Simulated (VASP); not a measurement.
# GaC2N (Pmm2) in VASP: a series of runs

GaC2N is run at these levels: PBE; tasks: single point, relaxation of cell and atoms.

Everything below comes from runs of VASP 6.6.1. Logs are shortened: lines on timing, memory, paths and dates and some standing lists are left out, and cuts for length are marked.

## 1. The cell of the first run

Symmetry: Pmm2, No. 25, orthorhombic system. Conventional cell: a = 2.724 Å, b = 2.851 Å, c = 4.409 Å, α = 90.00°, β = 90.00°, γ = 90.00°. Ga (site symmetry mm2) has 2 N at 1.92 Å and 2 C at 1.97 Å within 2.5 Å. C (site symmetry mm2) has 2 C at 1.56 Å and 2 Ga at 1.97 Å within 2.1 Å. C (site symmetry mm2) has 2 C at 1.56 Å and 2 N at 1.70 Å within 2.1 Å. N (site symmetry mm2) has 2 C at 1.70 Å and 2 Ga at 1.92 Å within 2.3 Å.

## 2. Single point, PBE

The input, INCAR:

```
SYSTEM = GaC2N
PREC = Accurate ; ENCUT = 600
EDIFF = 1E-6 ; ISMEAR = 1
SIGMA = 0.0257 ; LREAL = .FALSE.
LASPH = .TRUE. ; NELM = 120
ALGO = Normal ; ISIF = 2
LWAVE = .FALSE. ; LCHARG = .FALSE.
GGA = PE ; NBANDS = 21
GGA_COMPAT = .FALSE.
```

The input, KPOINTS:

```
regular mesh
0
G
  6 6 5
  0 0 0
```

The input, POSCAR:

```
GaC2N
1.0
    2.8509274732      0.0000000000      0.0000000000
    0.0000000000      2.7238888861      0.0000000000
    0.0000000000      0.0000000000      4.4086296322
Ga C N
1 2 1
Direct
    0.5000000000      0.0000000000      0.1205924901
    0.0000000000      0.0000000000      0.8133412156
    0.0000000000      0.5000000000      0.6395359006
    0.5000000000      0.5000000000      0.4275303938
```

Potentials or basis: VASP PAW PBE potentials, release 64 (Ga_d, C, N).

Command:

```console
$ cat potpaw_PBE.64/Ga_d/POTCAR potpaw_PBE.64/C/POTCAR potpaw_PBE.64/N/POTCAR > POTCAR
$ mpirun -np 1 vasp_std > vasp.out
```

OUTCAR:

```text
SYSTEM = GaC2N
   PREC = Accurate
   ENCUT = 600
   EDIFF = 1E-6
   ISMEAR = 1
   LREAL = .FALSE.
   LASPH = .TRUE.
   NELM = 120
   ISIF = 2
   GGA = PE

 ion  position               nearest neighbor table
   1  0.500  0.000  0.121-   4 1.92   4 1.92   2 1.97   2 1.97
   2  0.000  0.000  0.813-   3 1.56   3 1.56   1 1.97   1 1.97
   3  0.000  0.500  0.640-   2 1.56   2 1.56   4 1.70   4 1.70
   4  0.500  0.500  0.428-   3 1.70   3 1.70   1 1.92   1 1.92

  LATTYP: Found a simple orthorhombic cell.
 ALAT       =     2.7238888861
 B/A-ratio  =     1.0466386818
 C/A-ratio  =     1.6185056794

  Lattice vectors:

 A1 = (   0.0000000000,  -2.7238888861,   0.0000000000)
 A2 = (   2.8509274732,   0.0000000000,   0.0000000000)
 A3 = (   0.0000000000,   0.0000000000,   4.4086296322)

Analysis of symmetry for initial positions (statically):
=====================================================================
 Subroutine PRICEL returns:
 Original cell was already a primitive cell.

 Routine SETGRP: Setting up the symmetry group for a
 simple orthorhombic supercell.

 Subroutine GETGRP returns: Found  4 space group operations
 (whereof  4 operations were pure point group operations)
 out of a pool of  8 trial point group operations.

The static configuration has the point symmetry C_2v.

Analysis of symmetry for dynamics (positions and initial velocities):
=====================================================================
 Subroutine PRICEL returns:
 Original cell was already a primitive cell.

 Routine SETGRP: Setting up the symmetry group for a
 simple orthorhombic supercell.

 Subroutine GETGRP returns: Found  4 space group operations
 (whereof  4 operations were pure point group operations)
 out of a pool of  8 trial point group operations.

The dynamic configuration has the point symmetry C_2v.

 Subroutine INISYM returns: Found  4 space group operations
 (whereof  4 operations are pure point group operations),
 and found     1 'primitive' translations

----------------------------------------------------------------------------------------

                                     Primitive cell

  volume of cell :      34.2357

  direct lattice vectors                    reciprocal lattice vectors
     2.850927473  0.000000000  0.000000000     0.350763044  0.000000000  0.000000000
     0.000000000  2.723888886  0.000000000     0.000000000  0.367122170  0.000000000
     0.000000000  0.000000000  4.408629632     0.000000000  0.000000000  0.226827854

  length of vectors
     2.850927473  2.723888886  4.408629632     0.350763044  0.367122170  0.226827854

  position of ions in fractional coordinates (direct lattice)
     0.500000000  0.000000000  0.120592490
     0.000000000  0.000000000  0.813341216
     0.000000000  0.500000000  0.639535901
     0.500000000  0.500000000  0.427530394

  ion indices of the primitive-cell ions
   primitive index   ion index
                 1           1
                 2           2
                 3           3
                 4           4

----------------------------------------------------------------------------------------

 KPOINTS: regular mesh

Automatic generation of k-mesh.
 Grid dimensions read from file:
 generate k-points for:    6    6    5

 Generating k-lattice:

  Cartesian coordinates                     Fractional coordinates (reciprocal lattice)
     0.058460507  0.000000000  0.000000000     0.166666667  0.000000000  0.000000000
     0.000000000  0.061187028  0.000000000     0.000000000  0.166666667  0.000000000
     0.000000000  0.000000000  0.045365571     0.000000000  0.000000000  0.200000000

  Length of vectors
     0.058460507  0.061187028  0.045365571

  Shift w.r.t. Gamma in fractional coordinates (k-lattice)
     0.000000000  0.000000000  0.000000000

 Subroutine IBZKPT returns following result:
 ===========================================

 Found     48 irreducible k-points:

 Following reciprocal coordinates:
            Coordinates               Weight
  0.000000  0.000000  0.000000      1.000000
  0.166667  0.000000  0.000000      2.000000
  0.333333  0.000000  0.000000      2.000000
  0.500000  0.000000  0.000000      1.000000
  0.000000  0.166667  0.000000      2.000000
  0.166667  0.166667  0.000000      4.000000
[... 16 lines left out ...]
  0.333333  0.166667  0.200000      8.000000
  0.500000  0.166667  0.200000      4.000000
 [... further k-points ...]
   k-points           NKPTS =     48   k-points in BZ     NKDIM =     48   number of bands    NBANDS=     21
   number of dos      NEDOS =    301   number of ions     NIONS =      4
   total plane-waves  NPLWV =  20736
   dimension x,y,z NGX =    24 NGY =   24 NGZ =   36
   dimension x,y,z NGXF=    48 NGYF=   48 NGZF=   72
   ions per type =               1   2   1
   NGX,Y,Z   is equivalent  to a cutoff of  14.00, 14.65, 13.58 a.u.
   NGXF,Y,Z  is equivalent  to a cutoff of  27.99, 29.30, 27.15 a.u.
 SYSTEM =  GaC2N
   PREC   = accura    normal or accurate (medium, high low for compatibility)
   ISTART =      0    job   : 0-new  1-cont  2-samecut
   ICHARG =      2    charge: 1-file 2-atom 10-const
   ISPIN  =      1    spin polarized calculation?
   LNONCOLLINEAR =      F non collinear calculations
   LSORBIT =      F    spin-orbit coupling
   LASPH  =      T    aspherical Exc in radial PAW
   ENCUT  =  600.0 eV  44.10 Ry    6.64 a.u.   5.69  5.44  8.81*2*pi/ulx,y,z
   NELM   =    120;   NELMIN=  2; NELMDL= -5     # of ELM steps
   EDIFF  = 0.1E-05   stopping-criterion for ELM
   LREAL  =      F    real-space projection
   EDIFFG = 0.1E-04   stopping-criterion for IOM
   NSW    =      0    number of steps for IOM
   IBRION =     -1    ionic relax: 0-MD 1-quasi-New 2-CG
   NFREE  =      0    steps in history (QN), initial steepest desc. (CG)
   ISIF   =      2    stress and relaxation
   ISYM   =      2    0-nonsym 1-usesym 2-fastsym
   POTIM  = 0.5000    time-step for ionic-motion
   TEBEG  =    0.0;   TEEND  =   0.0 temperature during run
   PSTRESS=    0.0 pullay stress
   NELECT =      26.0000    total number of electrons
   NUPDOWN=      -1.0000    fix difference up-down
   EMIN   =  10.00;   EMAX   =-10.00  energy-range for DOS
   EFERMI =   0.00;   METHOD = LEGACY
   ISMEAR =     1;   SIGMA  =   0.03  broadening in eV -4-tet -1-fermi 0-gaus
   EFERMI_NEDOS =   21; number of points for ismear=-14 and -15
   IALGO  =     38    algorithm
   IMIX   =      4    mixing-type and parameters
     AMIX     =   0.40;   BMIX     =  1.00
     AMIX_MAG =   1.60;   BMIX_MAG =  1.00
  volume/ion in A,a.u.               =       8.56        57.76
  Fermi-wavevector in a.u.,A,eV,Ry     =   1.493618  2.822529 30.353168  2.230895
  Thomas-Fermi vector in A             =   2.605996
   LORBIT       =      0    0 simple, 1 ext, 2 COOP (PROOUT), +10 PAW based schemes
   GGA     = PE    functional components
   LHFCALC =     F    Hartree Fock is set to
   AEXX    =    0.0000 exact exchange contribution
   IVDW    =     0    specifies the selected vdW correction
   LEPSILON=     F    determine dielectric tensor
   LRPA    =     F    only Hartree local field effects (RPA)
 non-spin polarized calculation
 Methfessel and Paxton  Order N= 1 SIGMA  =   0.03
  energy-cutoff  :      600.00
  volume of cell :       34.24
 maximum number of plane-waves:      1156
 NGX is ok and might be reduce to    24
   NGX = 11   NGY = 11   NGZ = 17

 number of electron      26.0000009 magnetization

 Free energy of the ion-electron system (eV)
  ---------------------------------------------------
  ext. energy  EPLUGINS =         0.00000000
  ---------------------------------------------------
  free energy    TOTEN  =       -26.53632796 eV

  energy without entropy =      -26.53624353  energy(sigma->0) =      -26.53629982

 E-fermi :   8.7077     XC(G=0): -12.3696

 val. band max:        8.7059555796   @ k =   0.0000   0.5000   0.0000
 cond. band min:       8.7564374086   @ k =   0.0000   0.5000   0.2000
 fundamental gap:      0.0504818290
 Fermi energy:         8.7076924914

 k-point     1 :       0.0000    0.0000    0.0000
  band No.  band energies     occupation
      1     -11.6451      2.00000
      2      -7.6558      2.00000
      3      -6.8124      2.00000
      4      -6.7639      2.00000
      5      -6.7289      2.00000
      6      -6.6528      2.00000
[... 13 lines left out ...]
     20      21.2304      0.00000
     21      21.4804      0.00000

 k-point     2 :       0.1667    0.0000    0.0000
  band No.  band energies     occupation
      1     -11.2752      2.00000
      2      -7.6432      2.00000
      3      -6.8942      2.00000
      4      -6.7581      2.00000
      5      -6.7118      2.00000
      6      -6.6826      2.00000
[... 13 lines left out ...]
     20      20.1878      0.00000
     21      22.0796      0.00000

 k-point     3 :       0.3333    0.0000    0.0000
  band No.  band energies     occupation
      1     -10.2265      2.00000
      2      -7.7413      2.00000
      3      -7.0448      2.00000
      4      -6.7479      2.00000
      5      -6.7399      2.00000
      6      -6.6659      2.00000
[... 13 lines left out ...]
     20      19.1294      0.00000
     21      22.0534      0.00000

 k-point     4 :       0.5000    0.0000    0.0000
  band No.  band energies     occupation
      1      -9.0612      2.00000
      2      -8.3114      2.00000
      3      -7.0528      2.00000
      4      -6.9219      2.00000
      5      -6.7707      2.00000
      6      -6.7401      2.00000
[... 13 lines left out ...]
     20      18.3726      0.00000
     21      21.7824      0.00000

 k-point     5 :       0.0000    0.1667    0.0000
  band No.  band energies     occupation
      1     -11.2897      2.00000
      2      -7.6123      2.00000
      3      -6.9221      2.00000
      4      -6.7484      2.00000
      5      -6.7201      2.00000
      6      -6.6985      2.00000
[... 13 lines left out ...]
     20      20.8448      0.00000
     21      21.5170      0.00000
[... 382 lines left out ...]
     20      20.4974      0.00000
     21      20.8186      0.00000

 k-point    22 :       0.1667    0.1667    0.2000
  band No.  band energies     occupation
      1     -10.8206      2.00000
      2      -7.5775      2.00000
      3      -6.9323      2.00000
      4      -6.8226      2.00000
      5      -6.7508      2.00000
      6      -6.6671      2.00000
[... 13 lines left out ...]
     20      19.6076      0.00000
     21      21.2975      0.00000

 k-point    23 :       0.3333    0.1667    0.2000
  band No.  band energies     occupation
      1      -9.8306      2.00000
      2      -7.6599      2.00000
      3      -6.9716      2.00000
      4      -6.8412      2.00000
      5      -6.7926      2.00000
      6      -6.5777      2.00000
[... 13 lines left out ...]
     20      19.3614      0.00000
     21      21.4636      0.00000

 k-point    24 :       0.5000    0.1667    0.2000
  band No.  band energies     occupation
      1      -8.8140      2.00000
      2      -8.0808      2.00000
      3      -6.9275      2.00000
      4      -6.8948      2.00000
      5      -6.7579      2.00000
      6      -6.5363      2.00000
[... 13 lines left out ...]
     20      18.3895      0.00000
     21      21.3874      0.00000

 [... further k-points ...]
[... 5 lines left out ...]
  --------------------------------------------------------------------------------------
  -------------------------------------------------------------------------------------
  Total       -0.0766893     -0.0326626     -0.0749606      0.0000000      0.0000000      0.0000000
  in kB       -3.5889400     -1.5285568     -3.5080404      0.0000000      0.0000000      0.0000000
  external PRESSURE =      -2.8751791 kB  Pullay stress =       0.0000000 kB

 VOLUME and BASIS-vectors are now :
 -----------------------------------------------------------------------------
  energy-cutoff  :      600.00
  volume of cell :       34.24
      direct lattice vectors                 reciprocal lattice vectors
     2.850927473  0.000000000  0.000000000     0.350763044  0.000000000  0.000000000
     0.000000000  2.723888886  0.000000000     0.000000000  0.367122170  0.000000000
     0.000000000  0.000000000  4.408629632     0.000000000  0.000000000  0.226827854

 POSITION                                       TOTAL-FORCE (eV/Angst)
 -----------------------------------------------------------------------------------
      1.42546      0.00000      0.53165         0.000000      0.000000     -0.010518
      0.00000      0.00000      3.58572         0.000000      0.000000      0.026126
      0.00000      1.36194      2.81948         0.000000      0.000000     -0.013613
      1.42546      1.36194      1.88482         0.000000      0.000000     -0.001994
 -----------------------------------------------------------------------------------
    total drift:                                0.000000      0.000000     -0.000595

  FREE ENERGIE OF THE ION-ELECTRON SYSTEM (eV)
  ---------------------------------------------------
  free  energy   TOTEN  =       -26.5363279646 eV

  energy  without entropy=      -26.5362435313  energy(sigma->0) =      -26.53629982
```

Wall time 37 s (1 thread of Intel Xeon (Emerald Rapids), shared host); peak memory 0.18 GiB.

What came out:

| Quantity | Value |
| --- | --- |
| Free energy | -26.5363 eV |
| Pressure | -0.3 GPa |
| Largest force | 0.026 eV/Å |
| Band gap on the k mesh | zero (bands 13 and 14 overlap by 0.26 eV) |

Forces in eV/Å, atoms in the order of the input:
```
Ga   0.000  0.000 -0.011
C    0.000  0.000  0.026
C    0.000  0.000 -0.014
N    0.000  0.000 -0.002
```

Caveat: the k points lie up to 0.38 Å⁻¹ apart; semilocal functionals underestimate gaps, and a narrow one can read as zero.

## 3. Single point, PBE

The input, INCAR:

```
PREC = Accurate
ENCUT = 600
EDIFF = 1E-6
ISMEAR = 1
SIGMA = 0.0257
LREAL = F
LASPH = T
NELM = 120
ALGO = Normal
ISIF = 2
LWAVE = F
LCHARG = F
GGA = PE
NBANDS = 21
GGA_COMPAT = F
```

The input, KPOINTS:

```
regular mesh
0
Gamma
  6 6 5
```

The input, POSCAR:

```
GaC2N
1.0
    2.8508880224      0.0000000000      0.0000000000
    0.0000000000      2.7238745607      0.0000000000
    0.0000000000      0.0000000000      4.4086610752
Ga C N
1 2 1
Direct
    0.5000000000      0.0000000000      0.1206037762
    0.0000000000      0.0000000000      0.8133340601
    0.0000000000      0.5000000000      0.6395288007
    0.5000000000      0.5000000000      0.4275333630
```

Potentials or basis: VASP PAW PBE potentials, release 64 (Ga_d, C, N).

Command:

```console
$ cat potpaw_PBE.64/Ga_d/POTCAR potpaw_PBE.64/C/POTCAR potpaw_PBE.64/N/POTCAR > POTCAR
$ mpirun -np 1 vasp_std > vasp.out
```

Run time: 28 s. Hardware: 1 thread of Intel Xeon 8481C, shared host; peak memory 0.18 GiB.

It converged, with:

| Item | Value |
| --- | --- |
| Free energy | -26.5363 eV |
| Pressure | -0.3 GPa |
| Largest force | 0.027 eV/Å |
| Band gap on the k mesh | zero (bands 13 and 14 overlap by 0.26 eV) |

Forces in eV/Å, atoms in the order of the input:
```
Ga   0.000  0.000 -0.012
C    0.000  0.000  0.027
C    0.000  0.000 -0.013
N    0.000  0.000 -0.002
```

Stress tensor (GPa, compression positive):
```
-0.36  0.00  0.00
 0.00 -0.15  0.00
 0.00  0.00 -0.35
```

Levels at points of the mesh, in eV from the Fermi level:
```
           k point  band 10  band 11  band 12  band 13  band 14  band 15  band 16  band 17
(0.00, 0.00, 0.00)    -6.58    -2.47    -1.34    -0.25    -0.21     3.32     4.56     4.90
(0.50, 0.00, 0.00)    -7.05    -6.21    -5.59    -1.97     4.04     5.47     5.72     6.97
(0.00, 0.50, 0.00)    -6.98    -6.73    -5.79     0.00     1.02     3.46     4.30     5.16
(0.50, 0.50, 0.00)    -7.74    -6.55    -4.95    -3.86     0.27     2.66     2.80     4.30
```

Caveat: the k points lie up to 0.38 Å⁻¹ apart; semilocal functionals underestimate gaps, and a narrow one can read as zero.

## 4. Relaxation of cell and atoms, PBE

This run uses another cell than the first one, of 7.95 Å³/atom.

The input, INCAR:

```
PREC = Accurate ; ENCUT = 600
EDIFF = 1E-7 ; ISMEAR = 1
SIGMA = 0.0257 ; LREAL = F
LASPH = T ; NELM = 120
ALGO = Normal ; ISIF = 3
LWAVE = F ; LCHARG = F
GGA = PE ; IBRION = 2
NSW = 60 ; EDIFFG = -0.01
GGA_COMPAT = F ; NELMIN = 4
```

The input, KPOINTS:

```
Automatic mesh
0
Gamma
  6 6 5
```

The input, POSCAR:

```
GaC2N
1.0
    2.8290750000      0.0000000000      0.0000000000
    0.0000000000      2.8004260000      0.0000000000
    0.0000000000      0.0000000000      4.0143090000
Ga C N
1 2 1
Direct
    0.5000000000      0.0000000000      0.1240000000
    0.0000000000      0.0000000000      0.8660000000
    0.0000000000      0.5000000000      0.6310000000
    0.5000000000      0.5000000000      0.3800000000
```

Command:

```console
$ cat potpaw_PBE.64/Ga_d/POTCAR potpaw_PBE.64/C/POTCAR potpaw_PBE.64/N/POTCAR > POTCAR
$ mpirun -np 1 vasp_std > vasp.out
```

Wall time 3 min (1 thread of Intel Xeon 8481C, shared host); peak memory 0.18 GiB.

The run converged. Its results:

```yaml
Free_energy: -26.5329 eV
Relaxed_volume: 8.55 Å³/atom
Relaxed_cell: a = 2.850 Å, b = 2.724 Å, c = 4.407 Å, α = 90.00°, β = 90.00°, γ = 90.00°
Space_group_after_relaxing_to_0.1_Å: Pmm2 (No. 25)
Energy_gained_by_relaxing: 524.7 meV/atom
Ionic_steps: 15
Pressure_after_relaxing: 0.0 GPa
Largest_force_after_relaxing: 0.006 eV/Å
Band_gap_on_the_k_mesh: zero (bands 13 and 14 overlap by 0.26 eV)
```

Forces on the atoms (eV/Å):
```
Ga   0.000  0.000 -0.006
C    0.000  0.000  0.006
C    0.000  0.000  0.000
N    0.000  0.000  0.000
```

The path:
| step | energy change (eV) | largest force (eV/Å) | pressure (GPa) | volume (Å³) |
| --- | --- | --- | --- | --- |
| 1 | 0.0000 | 8.9281 | 42.88 | 31.80 |
| 2 | 0.3046 | 4.9266 | -27.54 | 42.62 |
| 3 | -1.8220 | 0.3805 | -8.90 | 36.03 |
| 4 | -1.8352 | 0.2695 | -6.82 | 35.73 |
| 5 | -1.8368 | 0.4508 | -5.75 | 35.58 |
| 6 | -2.0594 | 0.3989 | -0.01 | 34.52 |
| 7 | -2.0631 | 0.5137 | 1.10 | 34.36 |
| 8 | -2.0913 | 0.3953 | -1.44 | 34.45 |
| 9 | -2.0927 | 0.2776 | -1.00 | 34.44 |
| 10 | -2.0982 | 0.1280 | 0.08 | 34.22 |
| 11 | -2.0982 | 0.1245 | 0.03 | 34.22 |
| 12 | -2.0988 | 0.0132 | -0.01 | 34.21 |
| 13 | -2.0988 | 0.0114 | -0.01 | 34.21 |
| 14 | -2.0988 | 0.0111 | -0.01 | 34.21 |
| 15 | -2.0988 | 0.0063 | 0.02 | 34.21 |

Final structure:
```
CELL_PARAMETERS angstrom
2.84955 0.00000 0.00000
0.00000 2.72380 0.00000
0.00000 0.00000 4.40723
ATOMIC_POSITIONS crystal
Ga 0.50000 0.00000 0.12058
C 0.00000 0.00000 0.81345
C 0.00000 0.50000 0.63945
N 0.50000 0.50000 0.42752
```

Levels at points of the mesh, in eV from the Fermi level:
```csv
k point,band 10,band 11,band 12,band 13,band 14,band 15,band 16,band 17
"(0.00, 0.00, 0.00)",-6.58,-2.47,-1.34,-0.25,-0.21,3.32,4.57,4.90
"(0.50, 0.00, 0.00)",-7.06,-6.22,-5.59,-1.98,4.04,5.47,5.73,6.98
"(0.00, 0.50, 0.00)",-6.99,-6.74,-5.80,0.00,1.02,3.47,4.30,5.16
"(0.50, 0.50, 0.00)",-7.75,-6.55,-4.96,-3.87,0.27,2.65,2.79,4.31
```

Caveat: the k points lie up to 0.38 Å⁻¹ apart in the final cell; semilocal functionals underestimate gaps, and a narrow one can read as zero.

The gap in the log of VASP goes by the Fermi energy; the results here count the filled bands.